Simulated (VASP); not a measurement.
Write the native input for VASP 6.6.1 that does the following.

```
Task                   : single point
Functional             : r2SCAN
Potentials or basis    : VASP PAW PBE potentials, release 64 (In_d, P)
Cutoff                 : 550 eV
k mesh                 : 5 × 5 × 5
Occupations            : fermi-dirac, width 0.05 eV
Spin                   : no spin polarisation
Dipole correction      : no
Further INCAR settings : ALGO = Normal; EDIFF = 1e-06; NBANDS = 38
```

InP3:

```
In P
1.0
     3.72450    2.15034    3.29500
    -3.72450    2.15034    3.29500
     0.00000   -4.30068    3.29500
In P
2 6
Direct
  0.72450 0.72450 0.72450
  0.27550 0.27550 0.27550
  0.20370 0.20370 0.75860
  0.75860 0.20370 0.20370
  0.20370 0.75860 0.20370
  0.24140 0.79630 0.79630
  0.79529 0.79529 0.24039
  0.79630 0.24140 0.79630
```

One way to write it, as run:

POSCAR

```
InP3
1.0
    3.7245000000      2.1503410776      3.2950000000
   -3.7245000000      2.1503410776      3.2950000000
    0.0000000000     -4.3006821552      3.2950000000
In P
2 6
Direct
    0.7245000000      0.7245000000      0.7245000000
    0.2755000000      0.2755000000      0.2755000000
    0.2037000000      0.2037000000      0.7586000000
    0.7586000000      0.2037000000      0.2037000000
    0.2037000000      0.7586000000      0.2037000000
    0.2414000000      0.7963000000      0.7963000000
    0.7952883662      0.7952883662      0.2403883662
    0.7963000000      0.2414000000      0.7963000000
```

INCAR.step1

```
SYSTEM = InP3
PREC     = Accurate       ! precision mode
ENCUT    = 550            ! plane-wave cutoff, eV
ISMEAR   = -1             ! smearing method
SIGMA    = 0.05           ! smearing width, eV
LREAL    = .False.        ! projectors in reciprocal space
LASPH    = .True.         ! aspherical terms in the spheres
NELM     = 120            ! most SCF steps
NBANDS   = 38             ! bands
GGA      = PE             ! functional
ALGO     = Normal         ! electronic algorithm
EDIFF    = 1E-5           ! SCF threshold, eV
LWAVE    = .True.         ! write WAVECAR
LCHARG   = .False.        ! write CHGCAR
GGA_COMPAT= .False.
```

INCAR.step2

```
SYSTEM = InP3
PREC     = Accurate       ! precision mode
ENCUT    = 550            ! plane-wave cutoff, eV
EDIFF    = 1E-6           ! SCF threshold, eV
ISMEAR   = -1             ! smearing method
SIGMA    = 0.05           ! smearing width, eV
LREAL    = .False.        ! projectors in reciprocal space
LASPH    = .True.         ! aspherical terms in the spheres
NELM     = 120            ! most SCF steps
ALGO     = Normal         ! electronic algorithm
ISIF     = 2              ! what is computed and relaxed
LWAVE    = .False.        ! write WAVECAR
LCHARG   = .True.         ! write CHGCAR
METAGGA  = R2SCAN         ! meta-GGA
LMIXTAU  = .True.       
LELF     = .True.         ! ELF
LVHAR    = .True.       
NBANDS   = 38             ! bands
ISTART   = 1            
GGA_COMPAT= .False.
```

KPOINTS

```
regular mesh
0
Gamma
  5 5 5
  0 0 0
```

Potentials or basis: VASP PAW PBE potentials, release 64 (In_d, P).

Command:

```sh
$ cat potpaw_PBE.64/In_d/POTCAR potpaw_PBE.64/P/POTCAR > POTCAR
$ cp INCAR.step1 INCAR
$ mpirun -np 1 vasp_std > vasp.out
$ cp INCAR.step2 INCAR
$ mpirun -np 1 vasp_std > vasp.out
```

Results of the run:

```yaml
Pressure: 1.1 GPa
Largest_force: 0.275 eV/Å
Band_gap_on_the_k_mesh: zero (bands 28 and 29 overlap by 0.02 eV)
```

Caveat: semilocal functionals underestimate gaps, and a narrow one can read as zero; the PAW data sets were made with another functional, which shifts forces and pressure a little; spin-orbit coupling is left out, which moves the levels of the heavy elements.

It took 17 min on 1 thread of Oxide Virtual Turin-like Processor, with other jobs on the host, peak memory 0.37 GiB.
